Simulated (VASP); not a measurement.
# Sc2SnSe5 in VASP: notebook, part 2 of 2

VASP 6.6.1. Earlier steps stand in the parts before.

## (4) Single point, PBE

This run uses another cell than the first one, of 31.25 Å³/atom.

File INCAR:

```
SYSTEM = Sc2SnSe5
  PREC = Accurate
  ENCUT = 520
  EDIFF = 1E-6
  ISMEAR = 0
  SIGMA = 0.15
  LREAL = .False.
  LASPH = .True.
  NELM = 60
  ALGO = Normal
  ISIF = 2
  LWAVE = .False.
  LCHARG = .True.
  GGA = PE
  LELF = .True.
  LVHAR = .True.
  NBANDS = 43
```

File KPOINTS:

```
regular mesh
0
Gamma
  2 2 2
  0 0 0
```

File POSCAR:

```
Sc2SnSe5
1.0
    7.3195180183      0.0000000000      0.0000000000
    0.0000000000      7.3195180183      0.0000000000
    0.0000000000      0.0000000000      4.6666508570
Sc Sn Se
2 1 5
Direct
    0.5000000000      0.0000000000      0.1415400520
    0.0000000000      0.5000000000      0.1415400520
    0.5000000000      0.5000000000      0.1292057060
    0.3136628043      0.0000000000      0.6425407029
    0.6863371957      0.0000000000      0.6425407029
    0.0000000000      0.3136628043      0.6425407029
    0.0000000000      0.6863371957      0.6425407029
    0.5000000000      0.5000000000      0.6295297384
```

Potentials or basis: VASP PAW PBE potentials, release 64 (Sc_sv, Sn_d, Se).

Command:

```
$ cat potpaw_PBE.64/Sc_sv/POTCAR potpaw_PBE.64/Sn_d/POTCAR potpaw_PBE.64/Se/POTCAR > POTCAR
$ mpirun -np 1 vasp_std > vasp.out
```

OUTCAR:

```text
SYSTEM = Sc2SnSe5
   PREC = Accurate
   ENCUT = 520
   EDIFF = 1E-6
   ISMEAR = 0
   LREAL = .False.
   LASPH = .True.
   NELM = 60
   ISIF = 2
   GGA = PE

 ion  position               nearest neighbor table
   1  0.500  0.000  0.142-   4 2.70   5 2.70   4 2.71   5 2.71
   2  0.000  0.500  0.142-   6 2.70   7 2.70   6 2.71   7 2.71
   3  0.500  0.500  0.129-   8 2.33   8 2.33
   4  0.314  0.000  0.643-   1 2.70   1 2.71   5 2.73
   5  0.686  0.000  0.643-   1 2.70   1 2.71   4 2.73
   6  0.000  0.314  0.643-   2 2.70   2 2.71   7 2.73
   7  0.000  0.686  0.643-   2 2.70   2 2.71   6 2.73
   8  0.500  0.500  0.630-   3 2.33   3 2.33

[... 467 lines left out ...]
  in kB        1.3725804      1.3725804      0.6096908      0.0000000      0.0000000      0.0000000
  external PRESSURE =       1.1182839 kB  Pullay stress =       0.0000000 kB

 VOLUME and BASIS-vectors are now :
 -----------------------------------------------------------------------------
  energy-cutoff  :      520.00
  volume of cell :      250.02
      direct lattice vectors                 reciprocal lattice vectors
     7.319518018  0.000000000  0.000000000     0.136621018  0.000000000  0.000000000
     0.000000000  7.319518018  0.000000000     0.000000000  0.136621018  0.000000000
     0.000000000  0.000000000  4.666650857     0.000000000  0.000000000  0.214286440

 POSITION                                       TOTAL-FORCE (eV/Angst)
 -----------------------------------------------------------------------------------
      3.65976      0.00000      0.66052         0.000000      0.000000      0.000122
      0.00000      3.65976      0.66052         0.000000      0.000000      0.000122
      3.65976      3.65976      0.60296         0.000000      0.000000     -0.003772
      2.29586      0.00000      2.99851        -0.002840      0.000000     -0.003994
      5.02366      0.00000      2.99851         0.002840      0.000000     -0.003994
      0.00000      2.29586      2.99851         0.000000     -0.002840     -0.003994
      0.00000      5.02366      2.99851         0.000000      0.002840     -0.003994
      3.65976      3.65976      2.93780         0.000000     -0.000000      0.019506
 -----------------------------------------------------------------------------------
    total drift:                                0.000000     -0.000000     -0.000450

  FREE ENERGIE OF THE ION-ELECTRON SYSTEM (eV)
  ---------------------------------------------------
  free  energy   TOTEN  =       -36.1979185658 eV

  energy  without entropy=      -36.1603074333  energy(sigma->0) =      -36.17911300
```

OSZICAR:

```text
N       E                     dE             d eps       ncg     rms          rms(c)
DAV:   1     0.881787587427E+03    0.88179E+03   -0.27839E+04   524   0.150E+03
DAV:   2     0.954786822168E+02   -0.78631E+03   -0.77043E+03   548   0.488E+02
DAV:   3    -0.308689193844E+02   -0.12635E+03   -0.12071E+03   777   0.188E+02
DAV:   4    -0.410912964584E+02   -0.10222E+02   -0.10009E+02   816   0.549E+01
DAV:   5    -0.413424925800E+02   -0.25120E+00   -0.24866E+00   736   0.959E+00    0.120E+01
DAV:   6    -0.362926453060E+02    0.50498E+01   -0.17222E+01   792   0.221E+01    0.521E+00
DAV:   7    -0.362226192858E+02    0.70026E-01   -0.76697E-01   784   0.469E+00    0.284E+00
DAV:   8    -0.361934648251E+02    0.29154E-01   -0.16397E-01   789   0.199E+00    0.433E-01
DAV:   9    -0.361964008012E+02   -0.29360E-02   -0.22748E-02   760   0.917E-01    0.235E-01
DAV:  10    -0.361974330163E+02   -0.10322E-02   -0.69669E-03   786   0.482E-01    0.139E-01
DAV:  11    -0.361978817567E+02   -0.44874E-03   -0.41398E-03   792   0.370E-01    0.876E-02
DAV:  12    -0.361979456244E+02   -0.63868E-04   -0.27407E-03   786   0.294E-01    0.550E-02
DAV:  13    -0.361979038584E+02    0.41766E-04   -0.49119E-04   776   0.126E-01    0.107E-02
DAV:  14    -0.361979179893E+02   -0.14131E-04   -0.47209E-05   669   0.266E-02    0.650E-03
DAV:  15    -0.361979185658E+02   -0.57645E-06   -0.54452E-06   544   0.141E-02
   1 F= -.36197919E+02 E0= -.36179113E+02  d E =-.376111E-01
```

stdout:

```text
POSCAR found type information on POSCAR ScSnSe
 POSCAR found :  3 types and       8 ions
 scaLAPACK will be used
 LDA part: xc-table for (Slater+PW92), standard interpolation
 POSCAR, INCAR and KPOINTS ok, starting setup
 FFT: planning ... GRIDC
 FFT: planning ... GRID_SOFT
 FFT: planning ... GRID
 WAVECAR not read
 entering main loop
```

Run time: 93 s. Hardware: 1 thread of Intel Xeon Platinum 8259CL at 2.50GHz (Skylake/Cascade Lake), shared host; peak memory 0.33 GiB.

What came out:

```
Free energy            : -36.1979 eV
Pressure               : 0.1 GPa
Largest force          : 0.020 eV/Å
Band gap on the k mesh : zero (bands 33 and 34 overlap by 1.07 eV)
```

Forces on the atoms (eV/Å):
```
Sc   0.000  0.000  0.000
Sc   0.000  0.000  0.000
Sn   0.000  0.000 -0.004
Se  -0.003  0.000 -0.004
Se   0.003  0.000 -0.004
Se   0.000 -0.003 -0.004
Se   0.000  0.003 -0.004
Se   0.000  0.000  0.020
```

Stress tensor (GPa, compression positive):
```
0.14 0.00 0.00
0.00 0.14 0.00
0.00 0.00 0.06
```

Caveat: the k points lie up to 0.67 Å⁻¹ apart, too coarse for converged energies and pressures of a metal; spin-orbit coupling is left out, which moves the levels of the heavy elements.

## (5) The runs side by side

| cell | k mesh | gap on the mesh (eV) | pressure (GPa) | largest force (eV/Å) |
| --- | --- | --- | --- | --- |
| a = 4.952, b = 4.952, c = 7.180 Å, 8 atoms, atomic positions A | 3 × 3 × 2 | none | -0.4 | 0.03 |
| a = 7.411, b = 7.411, c = 5.952 Å, 8 atoms, atomic positions B | 2 × 2 × 2 | none | 0.0 | 0.02 |
| a = 7.320, b = 7.320, c = 4.667 Å, 8 atoms, atomic positions C | 2 × 2 × 2 | none | 0.1 | 0.02 |

Alike in all rows: task single point; level PBE; potentials or basis VASP PAW PBE potentials, release 64 (Sc_sv, Sn_d, Se); no spin polarisation; cutoff (eV) 520; smearing gaussian 0.15 eV.

Caveats: all runs use coarse meshes; spin-orbit coupling is left out, which moves the levels of the heavy elements; semilocal functionals underestimate gaps, and a narrow one can read as zero (at least some runs).

Absolute energies hang on the potentials; compare differences alone.
